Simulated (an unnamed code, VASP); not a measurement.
## C: VASP beside the unnamed code

File POSCAR:

```
C
1.0
    1.2280479700     -2.1270618200      0.0000000000
    1.2280479700      2.1270618200      0.0000000000
    0.0000000000      0.0000000000      7.1732677600
C
4
Direct
    0.0833794600      0.9166205400      0.7531376000
    0.5833794600      0.4166205400      0.2468624000
    0.9166205400      0.0833794600      0.2468624000
    0.4166205400      0.5833794600      0.7531376000
```

Contents of INCAR.step1:

```
  PREC = Accurate
  ENCUT = 600
  ISMEAR = 0
  SIGMA = 0.1
  LREAL = F
  LASPH = T
  NELM = 60
  GGA = PE
  ALGO = Normal
  EDIFF = 1E-4
  LWAVE = T
  LCHARG = F
```

INCAR.step2

```
  PREC = Accurate
  ENCUT = 600
  EDIFF = 1E-7
  ISMEAR = 0
  SIGMA = 0.1
  LREAL = F
  LASPH = T
  NELM = 60
  ALGO = Normal
  ISIF = 3
  LWAVE = F
  LCHARG = F
  METAGGA = R2SCAN
  LMIXTAU = T
  IBRION = 2
  NSW = 80
  EDIFFG = -0.01
  ISTART = 1
```

Contents of KPOINTS:

```
regular mesh
0
Gamma
  1 1 1
```

Input for the unnamed code:

```yaml
crystal:
  lattice:
    - [1.22804797, -2.12706182, 0.0]
    - [1.22804797, 2.12706182, 0.0]
    - [0.0, 0.0, 7.17326776]
  atoms:
    - { symbol: C, position: [0.08337946, 0.91662054, 0.7531376] }
    - { symbol: C, position: [0.58337946, 0.41662054, 0.2468624] }
    - { symbol: C, position: [0.91662054, 0.08337946, 0.2468624] }
    - { symbol: C, position: [0.41662054, 0.58337946, 0.7531376] }
basis:
  ecutwfc: 500
kpoints:
  mp_grid: { grid: [1, 1, 1] }
hamiltonian:
  xc: r2scan
scf:
  occupations: { method: gaussian, width: 0.1 }
output:
  forces: true
  stress: true
  eigenvalues: true
relax:
  adjacent_minimum: "off"
  f_tol: 0.01
  max_steps: 60
  cell: { stress_tol: 0.05 }
```

Alike in both runs: task relaxation of cell and atoms; functional r2SCAN; k mesh 1 × 1 × 1; occupations gaussian, width 0.1 eV; no spin polarisation.

|  | VASP | unnamed code |
| --- | --- | --- |
| version | VASP 6.6.1 | unnamed code |
| potentials or method | VASP PAW PBE potentials, release 64 (C), cutoff 600 eV | scalar-relativistic, plane waves, PAW |
| valence electrons in the cell | 16 | 16 |

```tsv
	VASP	unnamed code	unnamed code less VASP
gap on the k mesh at the Fermi level, each at its own relaxed structure (eV)	6.31	6.72	+0.409
relaxed volume (Å³/atom)	12.20	15.60	+3.402
relaxed cell length with the largest relative difference (Å)	8.928	11.446	+2.5181
```

VASP's potentials were made for PBE, not for r2SCAN. One of these differences is far larger than is usual between the two programs; its cause wasn't traced.

The k mesh is coarse, so the values compare programs but aren't converged. Noted on VASP's run: the volume moved by over 15 %.

Run times:

|  | VASP | unnamed code |
| --- | --- | --- |
| wall time | not given | 52 s |
| run on | 1 core | 1 thread |
| processor | AMD EPYC 7R13 | Intel Xeon at 2.5 GHz (Skylake/Cascade Lake) |
| launch command | `mpirun -np 1 vasp_gam > vasp.out` | `dft run input.yaml --threads 1 --pin off --max-ram 2560MiB --backend cpu --events-out ev --progress --plain --runs-dir out` |

Each run was timed once on a shared host, so it is rough. The unnamed code's time covers its whole relaxation, of 24 steps. The unnamed code was a development build.
